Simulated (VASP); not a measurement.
Input of a VASP 6.6.1 run:

File INCAR:

```
ALGO = Normal ; EDIFF = 1E-6
ENCUT = 600 ; GGA = PS
GGA_COMPAT = False ; ISIF = 2
ISMEAR = 0 ; LASPH = True
LCHARG = False ; LREAL = False
LWAVE = False ; NBANDS = 19
NELM = 120 ; PREC = Accurate
SIGMA = 0.05
```

File KPOINTS:

```
k-points
0
Gamma
  8 8 8
```

Contents of POSCAR:

```
CaF2
1.0
    0.0000000000      2.7312487411      2.7312487411
    2.7312487411      0.0000000000      2.7312487411
    2.7312487411      2.7312487411      0.0000000000
Ca F
1 2
Direct
    0.0000000000      0.0000000000      0.0000000000
    0.2500000000      0.2500000000      0.2500000000
    0.7500000000      0.7500000000      0.7500000000
```

Potentials or basis: VASP PAW PBE potentials, release 64 (Ca_sv, F).

Run with:

```console
$ cat potpaw_PBE.64/Ca_sv/POTCAR potpaw_PBE.64/F/POTCAR > POTCAR
$ mpirun -np 1 vasp_std > vasp.out
```

Problem. Estimate the pressure.

Solution. -1.7 GPa.

Problem. What does it give for the band gap on the k mesh?

Solution. 7.09 eV (least direct gap 7.35 eV).

Caveat: the PAW data sets were made with another functional, which shifts forces and pressure a little. A k mesh can miss the band edges.

The PBEsol single point behind this (3 atoms in its input) took 16 s of wall time on one MPI rank of Intel Xeon Platinum 8488C (Sapphire Rapids). The host was shared with other jobs.
